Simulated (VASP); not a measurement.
# Ca (Fm-3m) in VASP: single point with PBEsol

Aim: the single point of Ca with PBEsol.

Everything below comes from runs of VASP 6.6.1. Logs are shortened: lines on timing, memory, paths and dates and some standing lists are left out, and cuts for length are marked.

**1. The cell of the first run**

Symmetry: Fm-3m, No. 225, cubic system. Conventional cell: a = 5.743 Å, b = 5.743 Å, c = 5.743 Å, α = 90.00°, β = 90.00°, γ = 90.00°. Ca (site symmetry m-3m) has 12 Ca at 4.06 Å within 5.3 Å.

**2. Single point, PBEsol**

The input, POSCAR:

```
Ca
1.0
    0.0000000000      2.8717450000      2.8717450000
    2.8717450000      0.0000000000      2.8717450000
    2.8717450000      2.8717450000      0.0000000000
Ca
1
Direct
    0.0000000000      0.0000000000      0.0000000000
```

The input, INCAR.step1:

```
SYSTEM = Ca
  ALGO = Normal
  EDIFF = 1E-6
  ENCUT = 400
  GGA = PS
  GGA_COMPAT = .FALSE.
  ISIF = 2
  ISMEAR = -1
  LASPH = .TRUE.
  LCHARG = .TRUE.
  LORBIT = 11
  LREAL = .FALSE.
  LWAVE = .FALSE.
  NBANDS = 11
  NEDOS = 2001
  NELM = 120
  PREC = Accurate
  SIGMA = 0.1
```

The input, KPOINTS.step1:

```
k-points
0
G
  10 10 10
  0 0 0
```

The input, INCAR.step2:

```
SYSTEM = Ca
  ALGO = Normal
  EDIFF = 1E-6
  ENCUT = 400
  GGA = PS
  GGA_COMPAT = .FALSE.
  ICHARG = 11
  ISIF = 2
  ISMEAR = -5
  LASPH = .TRUE.
  LCHARG = .FALSE.
  LORBIT = 11
  LREAL = .FALSE.
  LWAVE = .FALSE.
  NEDOS = 2001
  NELM = 120
  PREC = Accurate
  SIGMA = 0.1
```

The input, KPOINTS.step2:

```
k-points
0
G
  15 15 15
  0 0 0
```

Potentials or basis: VASP PAW PBE potentials, release 64 (Ca_sv).

The run is started by

```
$ cat potpaw_PBE.64/Ca_sv/POTCAR > POTCAR
$ cp INCAR.step1 INCAR
$ cp KPOINTS.step1 KPOINTS
$ mpirun -np 1 vasp_std > vasp.out
$ cp INCAR.step2 INCAR
$ cp KPOINTS.step2 KPOINTS
$ mpirun -np 1 vasp_std > vasp.out
```

OUTCAR:

```text
SYSTEM = Ca
   EDIFF = 1E-6
   ENCUT = 400
   GGA = PS
   ICHARG = 11
   ISIF = 2
   ISMEAR = -5
   LASPH = .TRUE.
   LORBIT = 11
   LREAL = .FALSE.
   NELM = 120
   PREC = Accurate

 ion  position               nearest neighbor table
   1  0.000  0.000  0.000-

  LATTYP: Found a face centered cubic cell.
 ALAT       =     5.7434900000

  Lattice vectors:

 A1 = (   0.0000000000,   2.8717450000,   2.8717450000)
 A2 = (   2.8717450000,   0.0000000000,   2.8717450000)
 A3 = (   2.8717450000,   2.8717450000,   0.0000000000)

Analysis of symmetry for initial positions (statically):
=====================================================================
 Subroutine PRICEL returns:
 Original cell was already a primitive cell.

 Routine SETGRP: Setting up the symmetry group for a
 face centered cubic supercell.

 Subroutine GETGRP returns: Found 48 space group operations
 (whereof 48 operations were pure point group operations)
 out of a pool of 48 trial point group operations.

The static configuration has the point symmetry O_h .

Analysis of symmetry for dynamics (positions and initial velocities):
=====================================================================
 Subroutine PRICEL returns:
 Original cell was already a primitive cell.

 Routine SETGRP: Setting up the symmetry group for a
 face centered cubic supercell.

 Subroutine GETGRP returns: Found 48 space group operations
 (whereof 48 operations were pure point group operations)
 out of a pool of 48 trial point group operations.

The dynamic configuration has the point symmetry O_h .

 Subroutine INISYM returns: Found 48 space group operations
 (whereof 48 operations are pure point group operations),
 and found     1 'primitive' translations

----------------------------------------------------------------------------------------

                                     Primitive cell

  volume of cell :      47.3661

  direct lattice vectors                    reciprocal lattice vectors
     0.000000000  2.871745000  2.871745000    -0.174110166  0.174110166  0.174110166
     2.871745000  0.000000000  2.871745000     0.174110166 -0.174110166  0.174110166
     2.871745000  2.871745000  0.000000000     0.174110166  0.174110166 -0.174110166

  length of vectors
     4.061260727  4.061260727  4.061260727     0.301567654  0.301567654  0.301567654

  position of ions in fractional coordinates (direct lattice)
[... 84 lines left out ...]
   NFREE  =      0    steps in history (QN), initial steepest desc. (CG)
   ISIF   =      2    stress and relaxation
   ISYM   =      2    0-nonsym 1-usesym 2-fastsym
   POTIM  = 0.5000    time-step for ionic-motion
   TEBEG  =    0.0;   TEEND  =   0.0 temperature during run
   PSTRESS=    0.0 pullay stress
   NELECT =      10.0000    total number of electrons
   NUPDOWN=      -1.0000    fix difference up-down
   EMIN   =  10.00;   EMAX   =-10.00  energy-range for DOS
   EFERMI =   0.00;   METHOD = LEGACY
   ISMEAR =    -5;   SIGMA  =   0.10  broadening in eV -4-tet -1-fermi 0-gaus
   EFERMI_NEDOS =   21; number of points for ismear=-14 and -15
   IALGO  =     38    algorithm
   IMIX   =      4    mixing-type and parameters
     AMIX     =   0.40;   BMIX     =  1.00
     AMIX_MAG =   1.60;   BMIX_MAG =  1.00
  volume/ion in A,a.u.               =      47.37       319.64
  Fermi-wavevector in a.u.,A,eV,Ry     =   0.974808  1.842119 12.928937  0.950250
  Thomas-Fermi vector in A             =   2.105297
   LORBIT       =     11    0 simple, 1 ext, 2 COOP (PROOUT), +10 PAW based schemes
   GGA     = PS    functional components
   LHFCALC =     F    Hartree Fock is set to
   AEXX    =    0.0000 exact exchange contribution
   IVDW    =     0    specifies the selected vdW correction
   LEPSILON=     F    determine dielectric tensor
   LRPA    =     F    only Hartree local field effects (RPA)
 non-spin polarized calculation
 Fermi weights with tetrahedron method with Bloechl corrections
  energy-cutoff  :      400.00
  volume of cell :       47.37
 maximum number of plane-waves:       884

 number of electron       9.9999996 magnetization

 Free energy of the ion-electron system (eV)
  ---------------------------------------------------
  ext. energy  EPLUGINS =         0.00000000
  ---------------------------------------------------
  free energy    TOTEN  =        -2.08388162 eV

  energy without entropy =       -2.08388162  energy(sigma->0) =       -2.08388162

 E-fermi :   1.4609     XC(G=0):  -7.4521

 val. band max:        1.5082024799   @ k =  -0.4000   0.3333   0.0000
 cond. band min:       1.4212308607   @ k =  -0.4000   0.2667   0.0667
 fundamental gap:     -0.0869716193
 Fermi energy:         1.4608844381

 k-point     1 :       0.0000    0.0000    0.0000
  band No.  band energies     occupation
      1     -40.6479      2.00000
      2     -21.6498      2.00000
      3     -21.6498      2.00000
      4     -21.6498      2.00000
      5      -2.3634      2.00000
      6       3.6349      0.00000
      7       3.6349      0.00000
      8       3.6349      0.00000
      9       4.5731      0.00000
[... 265 lines left out ...]
 k-point    24 :       0.2000    0.1333    0.0000
  band No.  band energies     occupation
      1     -40.6451      2.00000
      2     -21.6753      2.00000
      3     -21.6583      2.00000
      4     -21.6575      2.00000
      5      -1.7531      2.00000
      6       3.1146      0.00000
      7       3.8137      0.00000
      8       3.8475      0.00000
      9       4.1286      0.00000

 [... further k-points ...]

------------------------ aborting loop because EDIFF is reached ----------------------------------------

  FORCE on cell =-STRESS in cart. coord.  units (eV):
  Direction    XX          YY          ZZ          XY          YZ          ZX
  --------------------------------------------------------------------------------------
  -------------------------------------------------------------------------------------
  Total       -0.6861230     -0.6861230     -0.6861230      0.0000000      0.0000000     -0.0000000
  in kB      -23.2083860    -23.2083860    -23.2083860      0.0000000      0.0000000     -0.0000000
  external PRESSURE =     -23.2083860 kB  Pullay stress =       0.0000000 kB

 VOLUME and BASIS-vectors are now :
 -----------------------------------------------------------------------------
  energy-cutoff  :      400.00
  volume of cell :       47.37
      direct lattice vectors                 reciprocal lattice vectors
     0.000000000  2.871745000  2.871745000    -0.174110166  0.174110166  0.174110166
     2.871745000  0.000000000  2.871745000     0.174110166 -0.174110166  0.174110166
     2.871745000  2.871745000  0.000000000     0.174110166  0.174110166 -0.174110166

 POSITION                                       TOTAL-FORCE (eV/Angst)
 -----------------------------------------------------------------------------------
      0.00000      0.00000      0.00000         0.000000     -0.000000     -0.000000
 -----------------------------------------------------------------------------------
    total drift:                               -0.000000     -0.000000      0.000000

  FREE ENERGIE OF THE ION-ELECTRON SYSTEM (eV)
  ---------------------------------------------------
  free  energy   TOTEN  =        -2.0838816196 eV

  energy  without entropy=       -2.0838816196  energy(sigma->0) =       -2.08388162

 total charge

# of ion       s       p       d       tot
------------------------------------------
    1        2.081   5.827   0.139   8.047
```

OUTCAR.step1:

```text
SYSTEM = Ca
   EDIFF = 1E-6
   ENCUT = 400
   GGA = PS
   ISIF = 2
   ISMEAR = -1
   LASPH = .TRUE.
   LORBIT = 11
   LREAL = .FALSE.
[... 554 lines left out ...]
      0.00000      0.00000      0.00000         0.000000      0.000000      0.000000
 -----------------------------------------------------------------------------------
    total drift:                               -0.000000     -0.000000     -0.000000

  FREE ENERGIE OF THE ION-ELECTRON SYSTEM (eV)
  ---------------------------------------------------
  free  energy   TOTEN  =        -2.1064508805 eV

  energy  without entropy=       -2.0651948141  energy(sigma->0) =       -2.08582285

 total charge

# of ion       s       p       d       tot
------------------------------------------
    1        2.080   5.827   0.140   8.048
```

OSZICAR.step1:

```text
N       E                     dE             d eps       ncg     rms          rms(c)
DAV:   1     0.551626093825E+02    0.55163E+02   -0.43343E+03  1034   0.669E+02
DAV:   2    -0.810300276275E+00   -0.55973E+02   -0.55467E+02  1157   0.186E+02
DAV:   3    -0.206907335331E+01   -0.12588E+01   -0.12465E+01  1568   0.268E+01
DAV:   4    -0.210763309081E+01   -0.38560E-01   -0.38493E-01  1314   0.419E+00
DAV:   5    -0.210891187885E+01   -0.12788E-02   -0.12787E-02  1452   0.517E-01    0.238E+00
DAV:   6    -0.210742050235E+01    0.14914E-02   -0.71852E-03  1248   0.990E-01    0.143E+00
DAV:   7    -0.210656083301E+01    0.85967E-03   -0.13799E-02  1079   0.141E+00    0.876E-02
DAV:   8    -0.210644194148E+01    0.11889E-03   -0.10005E-03  1284   0.260E-01    0.184E-02
DAV:   9    -0.210645051171E+01   -0.85702E-05   -0.84959E-05  1412   0.718E-02    0.517E-03
DAV:  10    -0.210645088053E+01   -0.36882E-06   -0.49276E-06  1436   0.214E-02
   1 F= -.21064509E+01 E0= -.20858228E+01  d E =-.412561E-01
```

It took 35 s on 1 thread of Intel Xeon (Emerald Rapids), shared host; peak memory 0.17 GiB.

Results:

| Property | Result |
| --- | --- |
| Valence electrons inside the program's atomic spheres | Ca 8.05 |

Caveat: the PAW data sets were made with another functional, which shifts forces and pressure a little.
